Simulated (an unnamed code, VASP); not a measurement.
**One calculation of Rb, two programs**

```
CELL_PARAMETERS angstrom
0.00000 5.07674 5.07674
5.07674 0.00000 5.07674
5.07674 5.07674 0.00000
ATOMIC_POSITIONS crystal
Rb 0.50000 0.50000 0.50000
Rb 0.75000 0.75000 0.75000
```

Alike in both runs: task relaxation of cell and atoms; functional PBEsol; k mesh 10 × 10 × 10; occupations gaussian, width 0.1 eV; no spin polarisation.

|  | VASP | unnamed code |
| --- | --- | --- |
| version | VASP 6.6.1 | unnamed code |
| potentials or method | VASP PAW PBE potentials, release 64 (Rb_sv) | scalar-relativistic, plane waves, PAW |
| plane-wave cutoff (eV) | 600 | 420 |
| valence electrons in the cell | 18 | 18 |

The unnamed code gave:

| Item | Value |
| --- | --- |
| gap on the k mesh at the Fermi level, each at its own relaxed structure (eV) | none |
| relaxed volume (Å³/atom) | 130.84 |
| relaxed length of the cell vector where the two differ most in proportion (Å) | 7.180 |

Which values does VASP return?

gap on the k mesh at the Fermi level, each at its own relaxed structure (eV): none; relaxed volume (Å³/atom): 131.16; relaxed length of the cell vector where the two differ most in proportion (Å): 7.185.

VASP's potentials were made for PBE, not for PBEsol. A gap of «none» marks a metal or a gap that the smearing closes.
